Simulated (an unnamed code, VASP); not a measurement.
**SnCl4 in VASP and in the unnamed code**

```
Sn Cl
1.0
    14.20770    0.00000    0.00000
     0.00000   14.70770    0.00000
     0.00000    0.00000   15.20770
Sn Cl
1 4
Direct
  0.50265 0.50433 0.50078
  0.53654 0.36810 0.57034
  0.62340 0.60697 0.52574
  0.36311 0.56276 0.55569
  0.48725 0.47970 0.35099
```

Alike in both runs: functional PBE; dispersion D3(BJ); k mesh 1 × 1 × 1; occupations gaussian, width 0.005 eV; no spin polarisation.

The unnamed code relaxed the structure, and its values are those at the end. VASP's run is a single point on that final structure, the one shown.

```csv
,VASP,unnamed code
version,VASP 6.6.1,unnamed code
potentials or method,"VASP PAW PBE potentials, release 64 (Sn_d, Cl)","scalar-relativistic, plane waves, PAW"
plane-wave cutoff (eV),400,420
valence electrons in the cell,42,42
```

```tsv
	VASP	unnamed code	unnamed code less VASP
rms of the force components (eV/Å)	0.017	0.004	-0.0130
```

Time and hardware:

|  | VASP | unnamed code |
| --- | --- | --- |
| wall time | not given | 23 s |
| run on | 1 core | 2 threads |
| processor | Intel Xeon 8481C | AMD EPYC 7R13 (Zen 3) |
| GPUs | none | 1 NVIDIA H100 GPU |
| launch command | `mpirun -np 1 vasp_gam > vasp.out` | not recorded |

Each run was timed once on a host shared with other jobs, which can slow it. The unnamed code's time covers its whole relaxation, of 4 steps. The unnamed code was a development build.
